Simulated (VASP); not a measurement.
# H10SO4 in VASP: notebook, part 3 of 3

VASP 6.6.1.

### 4 Single point, PBE+D3(BJ)

File INCAR:

```
  PREC = Accurate
  ENCUT = 520
  EDIFF = 1E-6
  ISMEAR = -1
  SIGMA = 0.05
  LREAL = F
  LASPH = T
  NELM = 120
  ALGO = Normal
  ISIF = 2
  LWAVE = F
  LCHARG = F
  GGA = PE
  IVDW = 12
  NBANDS = 33
  GGA_COMPAT = F
```

File KPOINTS:

```
Automatic mesh
0
Gamma
  1 1 1
```

File POSCAR:

```
H10SO4
1.0
    6.1622400000      0.0000000000      0.0000000000
    0.0000000000      6.1622400000      0.0000000000
    0.0000000000      0.0000000000      6.1622400000
O H S
4 10 1
Direct
    0.7567215818      0.2446837514      0.4910065171
    0.7638942982      0.8550299891      0.7303837566
    0.5683647505      0.0959391390      1.0252602950
    0.3986375084      0.5100255751      0.4568793166
    0.7266513476      0.0976592927      0.5569403334
    0.6178597393      0.3158267124      0.4568793166
    0.6742840266      0.9209475775      0.8374227554
    0.6671113102      0.7561049229      0.6532689412
    0.6885320922      0.1451907099      1.1231954614
    0.4812373423      0.2141266812      0.9641948382
    0.2627453653      0.4544289090      0.5490211352
    0.3614919250      0.6040498260      0.3344238459
    0.0068157034      0.6313450953      0.8424047100
   -0.0831515812      0.3718615309      0.7033805889
    0.0809932752      0.4269713611      0.8438327621
```

Potentials or basis: VASP PAW PBE potentials, release 64 (O, H, S).

Started as:

```
$ cat potpaw_PBE.64/O/POTCAR potpaw_PBE.64/H/POTCAR potpaw_PBE.64/S/POTCAR > POTCAR
$ mpirun -np 1 vasp_gam > vasp.out
```

OUTCAR:

```text
PREC = Accurate
   ENCUT = 520
   EDIFF = 1E-6
   ISMEAR = -1
   LREAL = F
   LASPH = T
   NELM = 120
   ISIF = 2
   GGA = PE
   IVDW = 12
 IVDW          = 12

 ion  position               nearest neighbor table
   1  0.757  0.245  0.491-   6 0.98   5 1.01
   2  0.764  0.855  0.730-   7 0.95   8 0.98
   3  0.568  0.096  0.025-  10 0.98   9 1.00
   4  0.399  0.510  0.457-  12 0.98  11 1.07
   5  0.727  0.098  0.557-   1 1.01
   6  0.618  0.316  0.457-   1 0.98
   7  0.674  0.921  0.837-   2 0.95
   8  0.667  0.756  0.653-   2 0.98
   9  0.689  0.145  0.123-   3 1.00
  10  0.481  0.214  0.964-   3 0.98
  11  0.263  0.454  0.549-   4 1.07
  12  0.361  0.604  0.334-   4 0.98
  13  0.007  0.631  0.842-  15 1.34
  14  0.917  0.372  0.703-  15 1.37
  15  0.081  0.427  0.844-  13 1.34  14 1.37

  LATTYP: Found a simple cubic cell.
 ALAT       =     6.1622400000

  Lattice vectors:

 A1 = (   6.1622400000,   0.0000000000,   0.0000000000)
 A2 = (   0.0000000000,   6.1622400000,   0.0000000000)
 A3 = (   0.0000000000,   0.0000000000,   6.1622400000)

Analysis of symmetry for initial positions (statically):
=====================================================================
 Subroutine PRICEL returns:
 Original cell was already a primitive cell.

 Routine SETGRP: Setting up the symmetry group for a
 simple cubic supercell.

 Subroutine GETGRP returns: Found  1 space group operations
 (whereof  1 operations were pure point group operations)
 out of a pool of 48 trial point group operations.

The static configuration has the point symmetry C_1 .

Analysis of symmetry for dynamics (positions and initial velocities):
=====================================================================
[... 143 lines left out ...]
 non-spin polarized calculation
  energy-cutoff  :      520.00
  volume of cell :      234.00
 maximum number of plane-waves:      3178
 NGX is ok and might be reduce to    48
   NGX = 23   NGY = 23   NGZ = 23

 number of electron      39.9999999 magnetization

 Free energy of the ion-electron system (eV)
  ---------------------------------------------------
  ext. energy  EPLUGINS =         0.00000000
  ---------------------------------------------------
  free energy    TOTEN  =       -69.25318264 eV

  energy without entropy =      -69.25318264  energy(sigma->0) =      -69.25318264

 E-fermi :  -2.4778     XC(G=0):  -5.5810

 val. band max:       -3.7006623599   @ k =   0.0000   0.0000   0.0000
 cond. band min:       0.3199081368   @ k =   0.0000   0.0000   0.0000
 fundamental gap:      4.0205704966
 Fermi energy:        -2.4777874569

 k-point     1 :       0.0000    0.0000    0.0000
  band No.  band energies     occupation
      1     -23.1114      2.00000
      2     -22.6338      2.00000
      3     -22.3117      2.00000
      4     -21.9427      2.00000
      5     -15.6887      2.00000
      6     -11.1425      2.00000
[... 24 lines left out ...]
     31       6.4276      0.00000
     32       6.7207      0.00000
 [bands above 32 left out]

------------------------ aborting loop because EDIFF is reached ----------------------------------------

 Edisp (eV)   -0.44292

 E8    (eV) :    -0.1015

  FORCE on cell =-STRESS in cart. coord.  units (eV):
  Direction    XX          YY          ZZ          XY          YZ          ZX
  --------------------------------------------------------------------------------------
  -------------------------------------------------------------------------------------
  Total      -1.76085    -0.31800    -1.07186    -1.59124     2.13819    -1.16043
  in kB     -12.05641    -2.17732    -7.33891   -10.89508    14.64003    -7.94538
  external pressure =       -7.19 kB  Pullay stress =        0.00 kB

 VOLUME and BASIS-vectors are now :
 -----------------------------------------------------------------------------
  energy-cutoff  :      520.00
  volume of cell :      234.00
      direct lattice vectors                 reciprocal lattice vectors
     6.162240000  0.000000000  0.000000000     0.162278652  0.000000000  0.000000000
     0.000000000  6.162240000  0.000000000     0.000000000  0.162278652  0.000000000
     0.000000000  0.000000000  6.162240000     0.000000000  0.000000000  0.162278652

 POSITION                                       TOTAL-FORCE (eV/Angst)
 -----------------------------------------------------------------------------------
      4.66310      1.50780      3.02570         0.058315     -0.863633     -0.020367
      4.70730      5.26890      4.50080         0.805415     -0.964538     -1.787218
      3.50240      0.59120      0.15566         0.374499     -0.200158      0.484543
      2.45650      3.14290      2.81540        -0.876897     -0.626346      0.850439
      4.47780      0.60180      3.43200         0.328240      0.786987     -0.272696
      3.80740      1.94620      2.81540        -0.249916      0.169131      0.202063
      4.15510      5.67510      5.16040        -0.999472      1.039641      1.596308
      4.11090      4.65930      4.02560         0.056472     -0.253477     -0.037567
      4.24290      0.89470      0.75916        -1.112544      0.278542     -0.690670
      2.96550      1.31950      5.94160         0.561089      0.037309      0.535145
      1.61910      2.80030      3.38320         1.535935      1.276103     -1.231918
      2.22760      3.72230      2.06080        -0.469008     -0.389366      0.447468
      0.04200      3.89050      5.19110        -0.005591      0.459765      0.023487
      5.64984      2.29150      4.33440        -0.051676     -0.412176     -0.191955
      0.49910      2.63110      5.19990         0.045139     -0.337784      0.092940
 -----------------------------------------------------------------------------------
    total drift:                                0.000242     -0.000876     -0.000730

  FREE ENERGIE OF THE ION-ELECTRON SYSTEM (eV)
  ---------------------------------------------------
  free  energy   TOTEN  =       -69.6961019883 eV

  energy  without entropy=      -69.6961019883  energy(sigma->0) =      -69.69610199
```

stdout:

```text
POSCAR found type information on POSCAR O H S
 POSCAR found :  3 types and      15 ions
 scaLAPACK will be used
 LDA part: xc-table for (Slater+PW92), standard interpolation
 POSCAR, INCAR and KPOINTS ok, starting setup
 FFT: planning ... GRIDC
 FFT: planning ... GRID_SOFT
 FFT: planning ... GRID
 WAVECAR not read
 entering main loop
```

Run time: 18 s. Hardware: 1 thread of Intel Xeon 8259CL, shared host; peak memory 0.31 GiB.

Results:

```
Free energy                : -69.6961 eV
Pressure                   : -0.7 GPa
Largest force              : 2.346 eV/Å
Dispersion energy per atom : -0.030 eV
```

Forces in eV/Å, atoms in the order of the input:
```
O    0.058 -0.864 -0.020
O    0.805 -0.965 -1.787
O    0.374 -0.200  0.485
O   -0.877 -0.626  0.850
H    0.328  0.787 -0.273
H   -0.250  0.169  0.202
H   -0.999  1.040  1.596
H    0.056 -0.253 -0.038
H   -1.113  0.279 -0.691
H    0.561  0.037  0.535
H    1.536  1.276 -1.232
H   -0.469 -0.389  0.447
H   -0.006  0.460  0.023
H   -0.052 -0.412 -0.192
S    0.045 -0.338  0.093
```

Caveat: the k points lie up to 1.02 Å⁻¹ apart, too coarse for converged energies, forces and pressures.

### 5 Single point, PBE+D3(BJ)

File INCAR:

```
ALGO = Normal
EDIFF = 1E-6
ENCUT = 520
GGA = PE
GGA_COMPAT = F
ISIF = 2
ISMEAR = -1
IVDW = 12
LASPH = T
LCHARG = F
LREAL = F
LWAVE = F
NBANDS = 33
NELM = 120
PREC = Accurate
SIGMA = 0.05
```

File KPOINTS:

```
k-points
0
Gamma
  1 1 1
```

File POSCAR:

```
H10SO4
1.0
    6.1622400000      0.0000000000      0.0000000000
    0.0000000000      6.1622400000      0.0000000000
    0.0000000000      0.0000000000      6.1622400000
O H S
4 10 1
Direct
    0.7505225373      0.2563029028      0.4235472815
    0.7641377162      0.8703490938      0.6649043205
    0.5633341123      0.0610492289      1.0689457081
    0.3976638365      0.5622143896      0.4841745859
    0.7052954770      0.1180414914      0.4873390196
    0.6488225061      0.3690541102      0.4626077530
    0.7094498105      0.9002895051      0.8157423275
    0.6377226463      0.7990925378      0.5956275640
    0.6646933583      0.1494910941      1.1685361167
    0.4197337332      0.1182037701      1.0545191359
    0.3044509789      0.5224885756      0.5926254089
    0.3157942566      0.5536947603      0.3539459677
   -0.0406508023      0.5686893078      0.7952627616
    0.0181589811      0.2642545568      0.7368424469
    0.0875980163      0.4095588617      0.8734323882
```

Started as:

```
$ cat potpaw_PBE.64/O/POTCAR potpaw_PBE.64/H/POTCAR potpaw_PBE.64/S/POTCAR > POTCAR
$ mpirun -np 1 vasp_gam > vasp.out
```

Wall time 23 s (1 thread of Intel Xeon 8259CL, shared host); peak memory 0.31 GiB.

The run converged. Its results:

| Property | Result |
| --- | --- |
| Free energy | -69.6740 eV |
| Pressure | 0.8 GPa |
| Largest force | 4.132 eV/Å |
| Dispersion energy per atom | -0.029 eV |

Forces on the atoms (eV/Å):
```
O    0.845 -0.260 -0.763
O   -0.925 -0.280  0.669
O    1.884 -0.475  0.159
O    3.276  1.192 -2.013
H    0.147  0.063  0.595
H   -0.739  0.271  0.181
H    0.146  0.218 -0.723
H    0.389 -0.098  0.182
H   -1.542 -0.288 -0.586
H   -0.303  0.668  0.295
H   -2.460 -1.103  3.131
H   -0.540  0.045 -1.098
H   -0.189  0.095 -0.128
H   -0.615 -0.869 -0.961
S    0.625  0.821  1.060
```

Stress tensor (GPa, compression positive):
```
 0.49 -0.05 -1.36
-0.05  0.54 -0.59
-1.36 -0.59  1.39
```

Levels at points of the mesh, in eV from the Fermi level:
```
           k point  band 16  band 17  band 18  band 19  band 20  band 21  band 22  band 23  band 24  band 25
(0.00, 0.00, 0.00)    -2.49    -2.06    -1.75    -1.44    -1.19     3.13     4.94     6.05     6.57     6.95
```

Caveat: the k points lie up to 1.02 Å⁻¹ apart, too coarse for converged energies, forces and pressures; the atoms stand as in a frame of molecular dynamics.

### 6 Single point, PBE+D3(BJ)

File INCAR:

```
SYSTEM = H10SO4
PREC = Accurate
ENCUT = 520
EDIFF = 1E-6
ISMEAR = -1
SIGMA = 0.05
LREAL = .FALSE.
LASPH = .TRUE.
NELM = 120
ALGO = Normal
ISIF = 2
LWAVE = .FALSE.
LCHARG = .TRUE.
GGA = PE
IVDW = 12
LELF = .TRUE.
LVHAR = .TRUE.
NBANDS = 33
GGA_COMPAT = .FALSE.
```

File KPOINTS:

```
regular mesh
0
G
  1 1 1
  0 0 0
```

File POSCAR:

```
H10SO4
1.0
    6.1622400000      0.0000000000      0.0000000000
    0.0000000000      6.1622400000      0.0000000000
    0.0000000000      0.0000000000      6.1622400000
O H S
4 10 1
Direct
    0.7772822870      0.2806447006      0.3472763151
    0.7425708833      0.8818221945      0.6581210729
    0.5287525315     -0.0080490211      1.0691079867
    0.4374383341      0.6073765384      0.5286713922
    0.7382380433      0.2134775666      0.4886047931
    0.6897978657      0.4062808329      0.3722023160
    0.6702757439      0.9381491146      0.7869703225
    0.6297547645      0.7674157449      0.6129426962
    0.5923657631      0.1320299112      1.1318449135
    0.3995624968      0.0642136626      1.0070039466
    0.3423592720      0.4884262865      0.6015669627
    0.3543841201      0.6290245106      0.3896148154
   -0.1013754739      0.5209307005      0.8963136781
   -0.0197006283      0.2154898219      0.8753959599
    0.0851800644      0.4032462222      0.8894655190
```

Potentials or basis: VASP PAW PBE potentials, release 64 (O, H, S).

Started as:

```
$ cat potpaw_PBE.64/O/POTCAR potpaw_PBE.64/H/POTCAR potpaw_PBE.64/S/POTCAR > POTCAR
$ mpirun -np 1 vasp_gam > vasp.out
```

Run time: 24 s. Hardware: 1 thread of Intel Xeon 8259CL, shared host; peak memory 0.31 GiB.

The run converged. Its results:

- Free energy: -69.2765 eV
- Pressure: -1.3 GPa
- Largest force: 3.116 eV/Å
- Dispersion energy per atom: -0.029 eV

Forces on the atoms (eV/Å):
```
O   -0.325 -0.775  0.842
O   -0.866 -0.841 -0.371
O   -0.346  2.367 -0.114
O   -2.237 -2.043 -0.729
H    0.684 -0.927 -0.673
H   -0.498  1.590 -0.357
H    0.036  0.118  0.613
H    1.129  1.132  0.114
H    0.340 -1.569  0.245
H    0.048 -0.831  0.041
H    1.039  1.620 -0.543
H    0.807  0.169  1.076
H    0.315 -0.037 -0.132
H   -0.252 -0.490 -0.046
S    0.127  0.516  0.032
```

Stress tensor (GPa, compression positive):
```
-1.42 -0.91  0.01
-0.91 -1.43  0.37
 0.01  0.37 -1.18
```

Levels at points of the mesh, in eV from the Fermi level:
| k point | band 16 | band 17 | band 18 | band 19 | band 20 | band 21 | band 22 | band 23 | band 24 | band 25 |
| --- | --- | --- | --- | --- | --- | --- | --- | --- | --- | --- |
| (0.00, 0.00, 0.00) | -2.79 | -2.25 | -2.00 | -1.39 | -1.28 | 2.61 | 4.30 | 5.36 | 5.84 | 6.41 |

Caveat: the k points lie up to 1.02 Å⁻¹ apart, too coarse for converged energies, forces and pressures; the atoms stand as in a frame of molecular dynamics.

### 7 Overview

| cell | pressure (GPa) | largest force (eV/Å) |
| --- | --- | --- |
| as given, atomic positions A | -0.7 | 2.92 |
| as given, atomic positions B | -1.1 | 1.81 |
| as given, atomic positions C | -0.7 | 2.35 |
| as given, atomic positions D | 0.8 | 4.13 |
| as given, atomic positions E | -1.3 | 3.12 |

Alike in all rows: task single point; level PBE+D3(BJ); potentials or basis VASP PAW PBE potentials, release 64 (O, H, S); no spin polarisation; k mesh 1 × 1 × 1; cutoff (eV) 520; smearing fermi-dirac 0.05 eV.

Caveats: all runs use coarse meshes; the atoms stand as in a frame of molecular dynamics (at least some runs).

Absolute energies hang on the potentials; compare differences alone.
